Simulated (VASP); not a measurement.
# WSe2 in VASP: a series of runs

Aim: see how the results for WSe2 move with the level of theory and the settings. Levels: PBE, r2SCAN. Tasks: single point.

All numbers are computed with VASP 6.6.1; they aren't measurements. Logs are shortened: lines on timing, memory, paths and dates and some standing lists are left out, and cuts for length are marked.

## (1) The cell of the first run

The cell holds a slab with vacuum, 3 atoms: a = 3.328 Å, b = 3.328 Å, c = 30.722 Å, α = 90.00°, β = 90.00°, γ = 120.00°.

## (2) Single point, PBE

INCAR reads:

```
  PREC = Accurate
  ENCUT = 520
  EDIFF = 1E-6
  ISMEAR = -1
  SIGMA = 0.02
  LREAL = False
  LASPH = True
  NELM = 80
  ALGO = Normal
  ISIF = 2
  LWAVE = False
  LCHARG = False
  LDIPOL = True
  IDIPOL = 3
  DIPOL = 0.5 0.5 0.293
  GGA = PE
  NBANDS = 20
```

KPOINTS reads:

```
regular mesh
0
Gamma
  12 12 1
```

POSCAR reads:

```
WSe2
1.0
    3.3278464607      0.0000000000      0.0000000000
   -1.6639232303      2.8819995749      0.0000000000
    0.0000000000      0.0000000000     30.7219297216
W Se
1 2
Direct
    0.0000000000      0.0000000000      0.2929503479
    0.3333333333      0.6666666667      0.3473974122
    0.6666666667      0.3333333333      0.2385032836
```

Potentials or basis: VASP PAW PBE potentials, release 64 (W_sv, Se).

Launch:

```
$ cat potpaw_PBE.64/W_sv/POTCAR potpaw_PBE.64/Se/POTCAR > POTCAR
$ mpirun -np 1 vasp_std > vasp.out
```

OUTCAR:

```text
PREC = Accurate
   ENCUT = 520
   EDIFF = 1E-6
   ISMEAR = -1
   LREAL = False
   LASPH = True
   NELM = 80
   ISIF = 2
   GGA = PE

 ion  position               nearest neighbor table
   1  0.000  0.000  0.293-   2 2.55   3 2.55   2 2.55   3 2.55   2 2.55   3 2.55
   2  0.333  0.667  0.347-   1 2.55   1 2.55   1 2.55
   3  0.667  0.333  0.239-   1 2.55   1 2.55   1 2.55

  LATTYP: Found a hexagonal cell.
 ALAT       =     3.3278464607
 C/A-ratio  =     9.2317749885

  Lattice vectors:

 A1 = (   3.3278464607,   0.0000000000,   0.0000000000)
 A2 = (  -1.6639232303,   2.8819995749,   0.0000000000)
 A3 = (   0.0000000000,   0.0000000000,  30.7219297216)

Analysis of symmetry for initial positions (statically):
=====================================================================
 Subroutine PRICEL returns:
 Original cell was already a primitive cell.

 Routine SETGRP: Setting up the symmetry group for a
 hexagonal supercell.

 Subroutine GETGRP returns: Found 12 space group operations
 (whereof  6 operations were pure point group operations)
 out of a pool of 24 trial point group operations.

The static configuration has the point symmetry C_3v.
 The point group associated with its full space group is D_3d.

Analysis of symmetry for dynamics (positions and initial velocities):
=====================================================================
 Subroutine PRICEL returns:
 Original cell was already a primitive cell.

 Routine SETGRP: Setting up the symmetry group for a
 hexagonal supercell.

 Subroutine GETGRP returns: Found 12 space group operations
 (whereof  6 operations were pure point group operations)
 out of a pool of 24 trial point group operations.

The dynamic configuration has the point symmetry C_3v.
 The point group associated with its full space group is D_3d.

 Subroutine INISYM returns: Found 12 space group operations
 (whereof  6 operations are pure point group operations),
 and found     1 'primitive' translations

----------------------------------------------------------------------------------------

                                     Primitive cell

  volume of cell :     294.6495

  direct lattice vectors                    reciprocal lattice vectors
     3.327846461  0.000000000  0.000000000     0.300494633  0.173490657  0.000000000
    -1.663923230  2.881999575  0.000000000     0.000000000  0.346981314  0.000000000
[... 86 lines left out ...]
   NFREE  =      0    steps in history (QN), initial steepest desc. (CG)
   ISIF   =      2    stress and relaxation
   ISYM   =      2    0-nonsym 1-usesym 2-fastsym
   POTIM  = 0.5000    time-step for ionic-motion
   TEBEG  =    0.0;   TEEND  =   0.0 temperature during run
   PSTRESS=    0.0 pullay stress
   NELECT =      26.0000    total number of electrons
   NUPDOWN=      -1.0000    fix difference up-down
   EMIN   =  10.00;   EMAX   =-10.00  energy-range for DOS
   EFERMI =   0.00;   METHOD = LEGACY
   ISMEAR =    -1;   SIGMA  =   0.02  broadening in eV -4-tet -1-fermi 0-gaus
   EFERMI_NEDOS =   21; number of points for ismear=-14 and -15
   IALGO  =     38    algorithm
   IMIX   =      4    mixing-type and parameters
     AMIX     =   0.40;   BMIX     =  1.00
     AMIX_MAG =   1.60;   BMIX_MAG =  1.00
  volume/ion in A,a.u.               =      98.22       662.80
  Fermi-wavevector in a.u.,A,eV,Ry     =   0.728838  1.377303  7.227471  0.531204
  Thomas-Fermi vector in A             =   1.820410
   LORBIT       =      0    0 simple, 1 ext, 2 COOP (PROOUT), +10 PAW based schemes
   GGA     = PE    functional components
   LHFCALC =     F    Hartree Fock is set to
   AEXX    =    0.0000 exact exchange contribution
   IVDW    =     0    specifies the selected vdW correction
   LEPSILON=     F    determine dielectric tensor
   LRPA    =     F    only Hartree local field effects (RPA)
 non-spin polarized calculation
  energy-cutoff  :      520.00
  volume of cell :      294.65
 maximum number of plane-waves:      7987
 NGX is ok and might be reduce to    28
   NGX = 13   NGY = 13   NGZ =115

 dipolmoment           0.000000      0.000000     -0.000008 electrons x Angstroem

 number of electron      25.9999999 magnetization

 dipolmoment           0.000000      0.000000      0.000002 electrons x Angstroem

 Free energy of the ion-electron system (eV)
  ---------------------------------------------------
  ext. energy  EPLUGINS =         0.00000000
  ---------------------------------------------------
  free energy    TOTEN  =       -20.82447758 eV

  energy without entropy =      -20.82237539  energy(sigma->0) =      -20.82342648

 E-fermi :  -2.0004     XC(G=0):  -2.6094

 val. band max:       -2.0320224835   @ k =   0.0000   0.0000   0.0000
 cond. band min:      -1.9635564218   @ k =   0.1667   0.1667   0.0000
 fundamental gap:      0.0684660616
 Fermi energy:        -2.0004136452

 k-point     1 :       0.0000    0.0000    0.0000
  band No.  band energies     occupation
      1     -76.9354      2.00000
      2     -41.1175      2.00000
      3     -41.1175      2.00000
      4     -41.0602      2.00000
      5     -17.4928      2.00000
      6     -16.3293      2.00000
[... 426 lines left out ...]
     19       5.3448      0.00000
     20       5.3448      0.00000

------------------------ aborting loop because EDIFF is reached ----------------------------------------

 vacuum level on the upper side and lower side of the slab       (xc-potential included)        -0.007        -0.007

  FORCE on cell =-STRESS in cart. coord.  units (eV):
  Direction    XX          YY          ZZ          XY          YZ          ZX
  --------------------------------------------------------------------------------------
  -------------------------------------------------------------------------------------
  Total        0.4798921      0.4798921      1.4413375      0.0000000      0.0000000     -0.0000000
  in kB        2.6094470      2.6094470      7.8373743      0.0000000      0.0000000     -0.0000000
  external PRESSURE =       4.3520894 kB  Pullay stress =       0.0000000 kB

 VOLUME and BASIS-vectors are now :
 -----------------------------------------------------------------------------
  energy-cutoff  :      520.00
  volume of cell :      294.65
      direct lattice vectors                 reciprocal lattice vectors
     3.327846461  0.000000000  0.000000000     0.300494633  0.173490657  0.000000000
    -1.663923230  2.881999575  0.000000000     0.000000000  0.346981314  0.000000000
     0.000000000  0.000000000 30.721929722     0.000000000  0.000000000  0.032550039

 POSITION                                       TOTAL-FORCE (eV/Angst)
 -----------------------------------------------------------------------------------
      0.00000      0.00000      9.00000         0.000000      0.000000     -0.000000
     -0.00000      1.92133     10.67272        -0.000000      0.000000      0.434316
      1.66392      0.96067      7.32728        -0.000000      0.000000     -0.434316
 -----------------------------------------------------------------------------------
    total drift:                                0.000000      0.000000      0.000076

  FREE ENERGIE OF THE ION-ELECTRON SYSTEM (eV)
  ---------------------------------------------------
  free  energy   TOTEN  =       -20.8244775766 eV

  energy  without entropy=      -20.8223753904  energy(sigma->0) =      -20.82342648

 vacuum level on the upper side and lower side of the slab         2.290         2.290
```

OSZICAR:

```text
N       E                     dE             d eps       ncg     rms          rms(c)
DAV:   1     0.177791496310E+03    0.17779E+03   -0.12421E+04   928   0.965E+02
DAV:   2    -0.398008349660E+01   -0.18177E+03   -0.17764E+03  1040   0.208E+02
DAV:   3    -0.215836455481E+02   -0.17604E+02   -0.17505E+02  1060   0.647E+01
[... 15 lines left out ...]
DAV:  19    -0.208244695089E+02   -0.77780E-05   -0.52815E-07   788   0.223E-03    0.717E-04
DAV:  20    -0.208244726047E+02   -0.30958E-05   -0.59048E-08   700   0.674E-04    0.267E-04
DAV:  21    -0.208244759302E+02   -0.33255E-05   -0.98318E-08   672   0.697E-04    0.201E-04
DAV:  22    -0.208244769544E+02   -0.10242E-05   -0.12002E-08   644   0.278E-04    0.148E-04
DAV:  23    -0.208244775766E+02   -0.62225E-06   -0.70806E-09   632   0.220E-04
   1 F= -.20824478E+02 E0= -.20823426E+02  d E =-.210219E-02
```

stdout:

```text
POSCAR found type information on POSCAR W Se
 POSCAR found :  2 types and       3 ions
 scaLAPACK will be used
 LDA part: xc-table for (Slater+PW92), standard interpolation
 POSCAR, INCAR and KPOINTS ok, starting setup
 FFT: planning ... GRIDC
 FFT: planning ... GRID_SOFT
 FFT: planning ... GRID
 WAVECAR not read
 entering main loop
```

It took 3.6 min on 1 thread of AMD EPYC 7R43 (Zen 3), shared host; peak memory 0.46 GiB.

What came out:

| Quantity | Value |
| --- | --- |
| Free energy | -20.8245 eV |
| Largest force | 0.434 eV/Å |
| Band gap on the k mesh | zero (band 13 reaches -1.54 eV, above the bottom of band 14 at -2.03 eV) |

Forces in eV/Å, atoms in the order of the input:
```
W    0.000  0.000  0.000
Se   0.000  0.000  0.434
Se   0.000  0.000 -0.434
```

Caveat: spin-orbit coupling is left out, which moves the levels of the heavy elements.

(Part 1 of 2 ends here.)
